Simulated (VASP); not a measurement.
Wanted: the native input for a VASP 6.6.1 run.

- Task: single point
- Functional: PBE
- Potentials or basis: VASP PAW PBE potentials, release 64 (Cd, Se)
- Cutoff: 500 eV
- k mesh: 6 × 6 × 4
- Occupations: gaussian, width 0.01 eV
- Spin: no spin polarisation
- Dipole correction: no
- Further INCAR settings: ALGO = Normal; EDIFF = 1e-06; NBANDS = 26

The structure of CdSe lies in POSCAR:

```
CdSe
1.0
    4.2638638378      0.0000000000      0.0000000000
   -2.1319319189      3.6926151591      0.0000000000
    0.0000000000      0.0000000000      6.9610056142
Cd Se
2 2
Direct
    0.3333333333      0.6666666667      0.0000000000
    0.6666666667      0.3333333333      0.5000000000
    0.3333333333      0.6666666667      0.3850000000
    0.6666666667      0.3333333333      0.8850000000
```

The input as run:

INCAR

```
SYSTEM = CdSe
  PREC = Accurate
  ENCUT = 500
  EDIFF = 1E-6
  ISMEAR = 0
  SIGMA = 0.01
  LREAL = .FALSE.
  LASPH = .TRUE.
  NELM = 120
  ALGO = Normal
  ISIF = 2
  LWAVE = .FALSE.
  LCHARG = .FALSE.
  GGA = PE
  NBANDS = 26
  GGA_COMPAT = .FALSE.
```

KPOINTS

```
regular mesh
0
G
  6 6 4
  0 0 0
```

Potentials or basis: VASP PAW PBE potentials, release 64 (Cd, Se).

Run with:

```console
$ cat potpaw_PBE.64/Cd/POTCAR potpaw_PBE.64/Se/POTCAR > POTCAR
$ mpirun -np 1 vasp_std > vasp.out
```

It gave:

| Item | Value |
| --- | --- |
| Pressure | 4.9 GPa |
| Largest force | 0.320 eV/Å |
| Band gap on the k mesh | 0.76 eV |

Caveat: the cell stands under pressure; semilocal functionals underestimate gaps, and a narrow one can read as zero.

Wall time 57 s on 1 thread of Intel(R) Xeon(R) Processor (Emerald Rapids) (shared host), peak memory 0.24 GiB.
